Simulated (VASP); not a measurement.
A run of VASP 6.6.1 is set up as follows.

File INCAR:

```
SYSTEM = WC
PREC     = Accurate       ! precision mode
ENCUT    = 1300           ! plane-wave cutoff, eV
EDIFF    = 1E-6           ! SCF threshold, eV
ISMEAR   = -1             ! smearing method
SIGMA    = 0.15           ! smearing width, eV
LREAL    = .FALSE.        ! projectors in reciprocal space
LASPH    = .TRUE.         ! aspherical terms in the spheres
NELM     = 120            ! most SCF steps
ALGO     = Normal         ! electronic algorithm
ISIF     = 2              ! what is computed and relaxed
LWAVE    = .FALSE.        ! write WAVECAR
LCHARG   = .TRUE.         ! write CHGCAR
LELF     = .TRUE.         ! ELF
LVHAR    = .TRUE.       
NBANDS   = 16             ! bands
GGA_COMPAT= .FALSE.
```

KPOINTS

```
regular mesh
0
G
  16 16 12
  0 0 0
```

The input POSCAR:

```
WC
1.0
    2.8849425407      0.0000000000      0.0000000000
   -1.4424712704      2.4984335287      0.0000000000
    0.0000000000      0.0000000000      2.8116247138
W C
1 1
Direct
    0.0000000000      0.0000000000      0.0000000000
    0.6666666667      0.3333333333      0.5000000000
```

Potentials or basis: VASP PAW LDA potentials, release 64 (W_sv, C_h).

Command:

```sh
$ cat potpaw_LDA.64/W_sv/POTCAR potpaw_LDA.64/C_h/POTCAR > POTCAR
$ mpirun -np 1 vasp_std > vasp.out
```

Question: Predict the pressure.

Answer: 2.5 GPa.

Question: Predict the band gap on the k mesh.

Answer: Zero (bands 9 and 10 overlap by 1.28 eV).

Stress tensor (GPa, compression positive):
```
2.34 0.00 0.00
0.00 2.34 0.00
0.00 0.00 2.77
```

Caveat: spin-orbit coupling is left out, which moves the levels of the heavy elements.

Time and hardware: the LDA single point behind this (2 atoms in its input) took 88 s of wall time on one MPI rank of Intel Xeon 6975P-C (Granite Rapids). The host was shared with other jobs, which can slow a run.
